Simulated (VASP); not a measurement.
# KLi2VF6 (Fm-3m) in VASP: further runs, part 2 of 2

VASP 6.6.1. The steps go on from the part before.

## (3) Single point, PBE

Contents of INCAR:

```
SYSTEM = KLi2VF6
PREC = Accurate ; ENCUT = 750
EDIFF = 1E-6 ; ISMEAR = 1
SIGMA = 0.05 ; LREAL = .False.
LASPH = .True. ; NELM = 120
ALGO = Normal ; ISIF = 2
LWAVE = .False. ; LCHARG = .True.
GGA = PE ; LELF = .True.
LVHAR = .True. ; NBANDS = 46
GGA_COMPAT = .False.
```

Contents of KPOINTS:

```
regular mesh
0
Gamma
  4 4 4
  0 0 0
```

Contents of POSCAR:

```
KLi2VF6
1.0
    0.0000000000      4.0317800000      4.0317800000
    4.0317800000      0.0000000000      4.0317800000
    4.0317800000      4.0317800000      0.0000000000
F K V Li
6 1 1 2
Direct
    0.7850000000      0.2150000000      0.2150000000
    0.2150000000      0.7850000000      0.2150000000
    0.2150000000      0.7850000000      0.7850000000
    0.7850000000      0.2150000000      0.7850000000
    0.2150000000      0.2150000000      0.7850000000
    0.7850000000      0.7850000000      0.2150000000
    0.5000000000      0.5000000000      0.5000000000
    0.0000000000      0.0000000000      0.0000000000
    0.2500000000      0.2500000000      0.2500000000
    0.7500000000      0.7500000000      0.7500000000
```

Potentials or basis: VASP PAW PBE potentials, release 64 (F, K_sv, V_sv, Li_sv).

Launch:

```bash
> cat potpaw_PBE.64/F/POTCAR potpaw_PBE.64/K_sv/POTCAR potpaw_PBE.64/V_sv/POTCAR potpaw_PBE.64/Li_sv/POTCAR > POTCAR
> mpirun -np 1 vasp_std > vasp.out
```

OUTCAR:

```text
SYSTEM = KLi2VF6
   PREC = Accurate
   ENCUT = 750
   EDIFF = 1E-6
   ISMEAR = 1
   LREAL = .False.
   LASPH = .True.
   NELM = 120
   ISIF = 2
   GGA = PE

 ion  position               nearest neighbor table
   1  0.785  0.215  0.215-   8 1.73   7 2.30
   2  0.215  0.785  0.215-   8 1.73   7 2.30
   3  0.215  0.785  0.785-   8 1.73   7 2.30
   4  0.785  0.215  0.785-   8 1.73   7 2.30
   5  0.215  0.215  0.785-   8 1.73   7 2.30
   6  0.785  0.785  0.215-   8 1.73   7 2.30
   7  0.500  0.500  0.500-   1 2.30   2 2.30   3 2.30   4 2.30   5 2.30   6 2.30
   8  0.000  0.000  0.000-   1 1.73   2 1.73   3 1.73   4 1.73   5 1.73   6 1.73
   9  0.250  0.250  0.250-
  10  0.750  0.750  0.750-

  LATTYP: Found a face centered cubic cell.
 ALAT       =     8.0635600000

  Lattice vectors:

 A1 = (   0.0000000000,   4.0317800000,   4.0317800000)
 A2 = (   4.0317800000,   0.0000000000,   4.0317800000)
 A3 = (   4.0317800000,   4.0317800000,   0.0000000000)

Analysis of symmetry for initial positions (statically):
=====================================================================
 Subroutine PRICEL returns:
 Original cell was already a primitive cell.

 Routine SETGRP: Setting up the symmetry group for a
 face centered cubic supercell.

 Subroutine GETGRP returns: Found 48 space group operations
 (whereof 48 operations were pure point group operations)
 out of a pool of 48 trial point group operations.

The static configuration has the point symmetry O_h .

Analysis of symmetry for dynamics (positions and initial velocities):
=====================================================================
 Subroutine PRICEL returns:
 Original cell was already a primitive cell.

 Routine SETGRP: Setting up the symmetry group for a
 face centered cubic supercell.

[... 128 lines left out ...]
   GGA     = PE    functional components
   LHFCALC =     F    Hartree Fock is set to
   AEXX    =    0.0000 exact exchange contribution
   IVDW    =     0    specifies the selected vdW correction
   LEPSILON=     F    determine dielectric tensor
   LRPA    =     F    only Hartree local field effects (RPA)
 non-spin polarized calculation
 Methfessel and Paxton  Order N= 1 SIGMA  =   0.05
  energy-cutoff  :      750.00
  volume of cell :      131.08
 maximum number of plane-waves:      6183
 NGX is ok and might be reduce to    54

 number of electron      70.0000002 magnetization

 Free energy of the ion-electron system (eV)
  ---------------------------------------------------
  ext. energy  EPLUGINS =         0.00000000
  ---------------------------------------------------
  free energy    TOTEN  =       -46.06914217 eV

  energy without entropy =      -46.06659425  energy(sigma->0) =      -46.06829286

 E-fermi :   4.7042     XC(G=0):  -8.8975

 val. band max:        4.6986666222   @ k =   0.2500   0.0000   0.0000
 cond. band min:       4.7138900578   @ k =   0.2500   0.2500   0.0000
 fundamental gap:      0.0152234356
 Fermi energy:         4.7041731274

 k-point     1 :       0.0000    0.0000    0.0000
  band No.  band energies     occupation
      1     -61.5702      2.00000
      2     -45.6537      2.00000
      3     -45.6533      2.00000
      4     -35.8123      2.00000
      5     -35.8123      2.00000
      6     -35.8123      2.00000
[... 381 lines left out ...]
     45       8.5681      0.00000
     46       9.2188      0.00000

------------------------ aborting loop because EDIFF is reached ----------------------------------------

  FORCE on cell =-STRESS in cart. coord.  units (eV):
  Direction    XX          YY          ZZ          XY          YZ          ZX
  --------------------------------------------------------------------------------------
  -------------------------------------------------------------------------------------
  Total       23.0554480     23.0554480     23.0554480      0.0000000      0.0000000      0.0000000
  in kB      281.8147202    281.8147202    281.8147202      0.0000000      0.0000000      0.0000000
  external PRESSURE =     281.8147202 kB  Pullay stress =       0.0000000 kB

 VOLUME and BASIS-vectors are now :
 -----------------------------------------------------------------------------
  energy-cutoff  :      750.00
  volume of cell :      131.08
      direct lattice vectors                 reciprocal lattice vectors
     0.000000000  4.031780000  4.031780000    -0.124014703  0.124014703  0.124014703
     4.031780000  0.000000000  4.031780000     0.124014703 -0.124014703  0.124014703
     4.031780000  4.031780000  0.000000000     0.124014703  0.124014703 -0.124014703

 POSITION                                       TOTAL-FORCE (eV/Angst)
 -----------------------------------------------------------------------------------
      1.73367      4.03178      4.03178         4.303302      0.000000     -0.000000
      4.03178      1.73367      4.03178         0.000000      4.303302     -0.000000
      6.32989      4.03178      4.03178        -4.303302      0.000000     -0.000000
      4.03178      6.32989      4.03178         0.000000     -4.303302     -0.000000
      4.03178      4.03178      1.73367         0.000000      0.000000      4.303302
      4.03178      4.03178      6.32989         0.000000      0.000000     -4.303302
      4.03178      4.03178      4.03178         0.000000      0.000000     -0.000000
      0.00000      0.00000      0.00000         0.000000      0.000000     -0.000000
      2.01589      2.01589      2.01589         0.000000      0.000000     -0.000000
      6.04767      6.04767      6.04767         0.000000      0.000000      0.000000
 -----------------------------------------------------------------------------------
    total drift:                                0.000000      0.000000      0.000000

  FREE ENERGIE OF THE ION-ELECTRON SYSTEM (eV)
  ---------------------------------------------------
  free  energy   TOTEN  =       -46.0691421663 eV

  energy  without entropy=      -46.0665942466  energy(sigma->0) =      -46.06829286
```

OSZICAR:

```text
N       E                     dE             d eps       ncg     rms          rms(c)
DAV:   1     0.902816471609E+03    0.90282E+03   -0.45116E+04   736   0.206E+03
DAV:   2     0.227537238703E+02   -0.88006E+03   -0.85118E+03   870   0.530E+02
DAV:   3    -0.482554640797E+02   -0.71009E+02   -0.70375E+02   890   0.153E+02
[... 12 lines left out ...]
DAV:  16    -0.460693878077E+02    0.11473E-02   -0.11471E-03   856   0.163E-01    0.243E-01
DAV:  17    -0.460691580271E+02    0.22978E-03   -0.23681E-04   938   0.620E-02    0.848E-02
DAV:  18    -0.460691434595E+02    0.14568E-04   -0.12570E-04   900   0.484E-02    0.371E-02
DAV:  19    -0.460691424570E+02    0.10025E-05   -0.14739E-05   730   0.208E-02    0.119E-02
DAV:  20    -0.460691421663E+02    0.29067E-06   -0.41518E-07   546   0.350E-03
   1 F= -.46069142E+02 E0= -.46068293E+02  d E =-.254792E-02
```

Run time: 3 min. Hardware: 1 thread of Intel Xeon (Emerald Rapids), shared host; peak memory 0.41 GiB.

Results:

```yaml
Free_energy: -46.0691 eV
Pressure: 28.2 GPa
Largest_force: 4.303 eV/Å
Band_gap_on_the_k_mesh: zero (bands 35 and 36 overlap by 0.20 eV)
```

Forces in eV/Å, atoms in the order of the input:
```
F    4.303  0.000  0.000
F    0.000  4.303  0.000
F   -4.303  0.000  0.000
F    0.000 -4.303  0.000
F    0.000  0.000  4.303
F    0.000  0.000 -4.303
K    0.000  0.000  0.000
V    0.000  0.000  0.000
Li   0.000  0.000  0.000
Li   0.000  0.000  0.000
```

Levels at points of the mesh, in eV from the Fermi level:
| k point | band 33 | band 34 | band 35 | band 36 | band 37 | band 38 |
| --- | --- | --- | --- | --- | --- | --- |
| (0.00, 0.00, 0.00) | -6.61 | -6.61 | -0.68 | -0.14 | -0.14 | -0.14 |
| (0.50, 0.00, 0.00) | -6.77 | -6.73 | -0.11 | 0.13 | 0.13 | 1.26 |
| (0.50, 0.50, 0.00) | -6.90 | -6.61 | -0.13 | 0.24 | 0.24 | 1.46 |

Caveat: the cell stands under pressure; the run has no spin polarisation; semilocal functionals often make such compounds metallic where correlation or magnetic order opens a gap, which also shifts bond lengths; forces of over 1 eV/Å act on the atoms, so gaps and moduli don't describe the material at rest.

The gap in the log of VASP goes by the Fermi energy; the results here count the filled bands.